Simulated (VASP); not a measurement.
# MgO in VASP: notebook, part 2 of 2

VASP 6.6.1. The steps go on from the part before.

## Step 4: Single point, LDA

Contents of INCAR:

```
SYSTEM = MgO
  ALGO = Normal
  DIPOL = 0.5 0.5 0.500
  EDIFF = 1E-6
  ENCUT = 520
  GGA_COMPAT = .False.
  IDIPOL = 3
  ISIF = 2
  ISMEAR = 0
  LASPH = .True.
  LCHARG = .False.
  LDIPOL = .True.
  LREAL = .False.
  LWAVE = .False.
  NBANDS = 11
  NELM = 120
  NELMDL = -8
  PREC = Accurate
  SIGMA = 0.02
```

Contents of KPOINTS:

```
k-points
0
Gamma
  9 9 1
  0 0 0
```

Contents of POSCAR:

```
MgO
1.0
    3.2500000000      0.0000000000      0.0000000000
   -1.6250000000      2.8145825623      0.0000000000
    0.0000000000      0.0000000000     28.0000000000
Mg O
1 1
Direct
    0.3333333333      0.6666666667      0.5153035714
    0.6666666667      0.3333333333      0.4846964286
```

Potentials or basis: VASP PAW LDA potentials, release 64 (Mg, O).

Started as:

```console
> cat potpaw_LDA.64/Mg/POTCAR potpaw_LDA.64/O/POTCAR > POTCAR
> mpirun -np 1 vasp_std > vasp.out
```

OUTCAR:

```text
SYSTEM = MgO
   EDIFF = 1E-6
   ENCUT = 520
   ISIF = 2
   ISMEAR = 0
   LASPH = .True.
   LREAL = .False.
   NELM = 120
   NELMDL = -8
   PREC = Accurate

 ion  position               nearest neighbor table
   1  0.333  0.667  0.515-   2 2.06   2 2.06   2 2.06
   2  0.667  0.333  0.485-   1 2.06   1 2.06   1 2.06

  LATTYP: Found a hexagonal cell.
 ALAT       =     3.2500000000
 C/A-ratio  =     8.6153846154

  Lattice vectors:

 A1 = (   3.2500000000,   0.0000000000,   0.0000000000)
 A2 = (  -1.6250000000,   2.8145825623,   0.0000000000)
 A3 = (   0.0000000000,   0.0000000000,  28.0000000000)

Analysis of symmetry for initial positions (statically):
=====================================================================
 Subroutine PRICEL returns:
 Original cell was already a primitive cell.

 Routine SETGRP: Setting up the symmetry group for a
 hexagonal supercell.

 Subroutine GETGRP returns: Found  6 space group operations
 (whereof  6 operations were pure point group operations)
 out of a pool of 24 trial point group operations.

The static configuration has the point symmetry C_3v.

Analysis of symmetry for dynamics (positions and initial velocities):
=====================================================================
 Subroutine PRICEL returns:
 Original cell was already a primitive cell.

 Routine SETGRP: Setting up the symmetry group for a
 hexagonal supercell.

 Subroutine GETGRP returns: Found  6 space group operations
 (whereof  6 operations were pure point group operations)
 out of a pool of 24 trial point group operations.

The dynamic configuration has the point symmetry C_3v.

 Subroutine INISYM returns: Found  6 space group operations
 (whereof  6 operations are pure point group operations),
 and found     1 'primitive' translations

----------------------------------------------------------------------------------------

                                     Primitive cell

  volume of cell :     256.1270

  direct lattice vectors                    reciprocal lattice vectors
     3.250000000  0.000000000  0.000000000     0.307692308  0.177646237  0.000000000
    -1.625000000  2.814582562  0.000000000     0.000000000  0.355292473  0.000000000
     0.000000000  0.000000000 28.000000000     0.000000000  0.000000000  0.035714286

  length of vectors
     3.250000000  3.250000000 28.000000000     0.355292473  0.355292473  0.035714286

  position of ions in fractional coordinates (direct lattice)
     0.333333333  0.666666667  0.515303571
     0.666666667  0.333333333  0.484696429

  ion indices of the primitive-cell ions
   primitive index   ion index
                 1           1
                 2           2

----------------------------------------------------------------------------------------

 KPOINTS: k-points

Automatic generation of k-mesh.
 Grid dimensions read from file:
 generate k-points for:    9    9    1

 Generating k-lattice:

  Cartesian coordinates                     Fractional coordinates (reciprocal lattice)
[... 28 lines left out ...]
  0.333333  0.333333  0.000000      2.000000
   k-points           NKPTS =     12   k-points in BZ     NKDIM =     12   number of bands    NBANDS=     11
   number of dos      NEDOS =    301   number of ions     NIONS =      2
   total plane-waves  NPLWV = 120960
   dimension x,y,z NGX =    24 NGY =   24 NGZ =  210
   dimension x,y,z NGXF=    48 NGYF=   48 NGZF=  420
   ions per type =               1   1
   NGX,Y,Z   is equivalent  to a cutoff of  12.28, 12.28, 12.47 a.u.
   NGXF,Y,Z  is equivalent  to a cutoff of  24.55, 24.55, 24.94 a.u.
 SYSTEM =  MgO
   PREC   = accura    normal or accurate (medium, high low for compatibility)
   ISTART =      0    job   : 0-new  1-cont  2-samecut
   ICHARG =      2    charge: 1-file 2-atom 10-const
   ISPIN  =      1    spin polarized calculation?
   LNONCOLLINEAR =      F non collinear calculations
   LSORBIT =      F    spin-orbit coupling
   LASPH  =      T    aspherical Exc in radial PAW
   ENCUT  =  520.0 eV  38.22 Ry    6.18 a.u.   6.04  6.04 52.06*2*pi/ulx,y,z
   NELM   =    120;   NELMIN=  2; NELMDL= -8     # of ELM steps
   EDIFF  = 0.1E-05   stopping-criterion for ELM
   LREAL  =      F    real-space projection
   EDIFFG = 0.1E-04   stopping-criterion for IOM
   NSW    =      0    number of steps for IOM
   IBRION =     -1    ionic relax: 0-MD 1-quasi-New 2-CG
   NFREE  =      0    steps in history (QN), initial steepest desc. (CG)
   ISIF   =      2    stress and relaxation
   ISYM   =      2    0-nonsym 1-usesym 2-fastsym
   POTIM  = 0.5000    time-step for ionic-motion
   TEBEG  =    0.0;   TEEND  =   0.0 temperature during run
   PSTRESS=    0.0 pullay stress
   NELECT =       8.0000    total number of electrons
   NUPDOWN=      -1.0000    fix difference up-down
   EMIN   =  10.00;   EMAX   =-10.00  energy-range for DOS
   EFERMI =   0.00;   METHOD = LEGACY
   ISMEAR =     0;   SIGMA  =   0.02  broadening in eV -4-tet -1-fermi 0-gaus
   EFERMI_NEDOS =   21; number of points for ismear=-14 and -15
   IALGO  =     38    algorithm
   IMIX   =      4    mixing-type and parameters
     AMIX     =   0.40;   BMIX     =  1.00
     AMIX_MAG =   1.60;   BMIX_MAG =  1.00
  volume/ion in A,a.u.               =     128.06       864.22
  Fermi-wavevector in a.u.,A,eV,Ry     =   0.515568  0.974283  3.616576  0.265811
  Thomas-Fermi vector in A             =   1.531077
   LORBIT       =      0    0 simple, 1 ext, 2 COOP (PROOUT), +10 PAW based schemes
   GGA     = CA    functional components
   LHFCALC =     F    Hartree Fock is set to
   AEXX    =    0.0000 exact exchange contribution
   IVDW    =     0    specifies the selected vdW correction
   LEPSILON=     F    determine dielectric tensor
   LRPA    =     F    only Hartree local field effects (RPA)
 non-spin polarized calculation
 Gauss-broadening in eV      SIGMA  =   0.02
  energy-cutoff  :      520.00
  volume of cell :      256.13
 maximum number of plane-waves:      6984
   NGX = 13   NGY = 13   NGZ =105

 number of electron       8.0000007 magnetization

 dipolmoment           0.000000      0.000000     -0.297377 electrons x Angstroem

 Free energy of the ion-electron system (eV)
  ---------------------------------------------------
  ext. energy  EPLUGINS =         0.00000000
  ---------------------------------------------------
  free energy    TOTEN  =       -10.15252988 eV

  energy without entropy =      -10.15252988  energy(sigma->0) =      -10.15252988

 E-fermi :  -5.1502     XC(G=0):  -1.5560

 val. band max:       -5.2367637256   @ k =   0.0000   0.0000   0.0000
 cond. band min:      -4.7164031602   @ k =   0.0000   0.0000   0.0000
 fundamental gap:      0.5203605654
 Fermi energy:        -5.1502238676

 k-point     1 :       0.0000    0.0000    0.0000
  band No.  band energies     occupation
      1     -20.4490      2.00000
      2      -7.7141      2.00000
      3      -5.2368      2.00000
      4      -5.2368      2.00000
      5      -4.7164      0.00000
      6      -2.3091      0.00000
      7      -1.7207      0.00000
      8      -0.7521      0.00000
      9       0.5036      0.00000
     10       1.7844      0.00000
     11       2.9510      0.00000
[... 141 lines left out ...]
 k-point    12 :       0.3333    0.3333    0.0000
  band No.  band energies     occupation
      1     -19.9819      2.00000
      2      -6.8649      2.00000
      3      -6.7567      2.00000
      4      -5.8906      2.00000
      5      -0.5499      0.00000
      6      -0.4397      0.00000
      7       0.7263      0.00000
      8       3.6618      0.00000
      9       3.9038      0.00000
     10       3.9976      0.00000
     11       4.4439      0.00000

------------------------ aborting loop because EDIFF is reached ----------------------------------------

 vacuum level on the upper side and lower side of the slab       (xc-potential included)        -2.945         2.877

  FORCE on cell =-STRESS in cart. coord.  units (eV):
  Direction    XX          YY          ZZ          XY          YZ          ZX
  --------------------------------------------------------------------------------------
  -------------------------------------------------------------------------------------
  Total       -1.8972939     -1.8972939     -3.6969246     -0.0000000     -0.0000000      0.0000000
  in kB      -11.8683353    -11.8683353    -23.1257483     -0.0000000     -0.0000000      0.0000000
  external PRESSURE =     -15.6208063 kB  Pullay stress =       0.0000000 kB

 VOLUME and BASIS-vectors are now :
 -----------------------------------------------------------------------------
  energy-cutoff  :      520.00
  volume of cell :      256.13
      direct lattice vectors                 reciprocal lattice vectors
     3.250000000  0.000000000  0.000000000     0.307692308  0.177646237  0.000000000
    -1.625000000  2.814582562  0.000000000     0.000000000  0.355292473  0.000000000
     0.000000000  0.000000000 28.000000000     0.000000000  0.000000000  0.035714286

 POSITION                                       TOTAL-FORCE (eV/Angst)
 -----------------------------------------------------------------------------------
     -0.00000      1.87639     14.42850        -0.000000     -0.000000     -4.327468
      1.62500      0.93819     13.57150         0.000000      0.000000      4.327468
 -----------------------------------------------------------------------------------
    total drift:                               -0.000000      0.000000     -0.000010

  FREE ENERGIE OF THE ION-ELECTRON SYSTEM (eV)
  ---------------------------------------------------
  free  energy   TOTEN  =       -10.1525298818 eV

  energy  without entropy=      -10.1525298818  energy(sigma->0) =      -10.15252988

 vacuum level on the upper side and lower side of the slab        -2.316         3.587
```

OSZICAR:

```text
N       E                     dE             d eps       ncg     rms          rms(c)
DAV:   1     0.630395507344E+02    0.63040E+02   -0.24418E+03   280   0.456E+02
DAV:   2    -0.399676700084E+01   -0.67036E+02   -0.58263E+02   422   0.945E+01
DAV:   3    -0.138294259752E+02   -0.98327E+01   -0.98201E+01   329   0.537E+01
[... 19 lines left out ...]
DAV:  23    -0.101525212820E+02   -0.42183E-05   -0.20632E-07   319   0.120E-03    0.749E-04
DAV:  24    -0.101525274102E+02   -0.61282E-05   -0.56454E-07   273   0.168E-03    0.341E-04
DAV:  25    -0.101525286204E+02   -0.12102E-05   -0.45485E-08   320   0.635E-04    0.106E-04
DAV:  26    -0.101525296344E+02   -0.10140E-05   -0.25284E-08   264   0.472E-04    0.486E-05
DAV:  27    -0.101525298818E+02   -0.24737E-06   -0.29557E-09   317   0.183E-04
   1 F= -.10152530E+02 E0= -.10152530E+02  d E =-.205914E-11
```

stdout:

```text
POSCAR found type information on POSCAR MgO
 POSCAR found :  2 types and       2 ions
 scaLAPACK will be used
 LDA part: xc-table for (Slater(with rela. corr.)+CA(PZ))
 , standard interpolation
 POSCAR, INCAR and KPOINTS ok, starting setup
 FFT: planning ... GRIDC
 FFT: planning ... GRID_SOFT
 FFT: planning ... GRID
 WAVECAR not read
 entering main loop
```

Run time: 30 s. Hardware: 1 thread of Intel Xeon Platinum 8559C (Emerald Rapids), shared host; peak memory 0.27 GiB.

Results:

* Free energy: -10.1525 eV
* Largest force: 4.327 eV/Å
* Band gap on the k mesh: 0.52 eV, direct

Forces in eV/Å, atoms in the order of the input:
```
Mg   0.000  0.000 -4.327
O    0.000  0.000  4.327
```

Levels at points of the mesh, in eV from the valence-band top:
```tsv
k point	band 1	band 2	band 3	band 4	band 5	band 6	band 7	band 8	band 9
(0.00, 0.00, 0.00)	-15.21	-2.48	0.00	0.00	0.52	2.93	3.52	4.48	5.74
```
